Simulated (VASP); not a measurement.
Write the native input for VASP 6.6.1 that does the following.

* Task: single point
* Functional: PBEsol
* Potentials or basis: VASP PAW PBE potentials, release 64 (Mo_sv, N)
* Cutoff: 520 eV
* k mesh: 9 × 9 × 1
* Occupations: gaussian, width 0.1 eV
* Spin: no spin polarisation
* Dipole correction: yes
* Further INCAR settings: ALGO = Normal; EDIFF = 1e-06; NBANDS = 38

The structure of Mo4N lies in POSCAR:

```
Mo4N
1.0
    3.1294301619      0.0000000000      0.0000000000
    0.0000000000      3.1294301619      0.0000000000
    0.0000000000      0.0000000000     20.0433475232
Mo N
4 1
Direct
    0.5000000000      0.5000000000      0.1995674622
    0.0000000000      0.0000000000      0.2776340167
    0.5000000000      0.5000000000      0.3579998484
    0.0000000000      0.0000000000      0.4262435461
    0.0000000000      0.1250000000      0.5085189271
```

The input as run:

INCAR

```
PREC     = Accurate       # precision mode
ENCUT    = 520            # plane-wave cutoff, eV
EDIFF    = 1E-6           # SCF threshold, eV
ISMEAR   = 0              # smearing method
SIGMA    = 0.1            # smearing width, eV
LREAL    = False          # projectors in reciprocal space
LASPH    = True           # aspherical terms in the spheres
NELM     = 60             # most SCF steps
ALGO     = Normal         # electronic algorithm
ISIF     = 2              # what is computed and relaxed
LWAVE    = False          # write WAVECAR
LCHARG   = False          # write CHGCAR
LDIPOL   = True         
IDIPOL   = 3            
DIPOL    = 0.5 0.5 0.354
GGA      = PS             # functional
NBANDS   = 38             # bands
```

KPOINTS

```
regular mesh
0
Gamma
  9 9 1
```

Potentials or basis: VASP PAW PBE potentials, release 64 (Mo_sv, N).

Launch:

```bash
$ cat potpaw_PBE.64/Mo_sv/POTCAR potpaw_PBE.64/N/POTCAR > POTCAR
$ mpirun -np 1 vasp_std > vasp.out
```

It gave:

| Item | Value |
| --- | --- |
| Largest force | 2.779 eV/Å |
| Band gap on the k mesh | zero (an odd number of electrons rules out a gap without spin polarisation) |

Caveat: the PAW data sets were made with another functional, which shifts forces and pressure a little.

Run time: 5.2 min on 1 thread of AMD EPYC 7R13, on a shared host, peak memory 0.36 GiB.
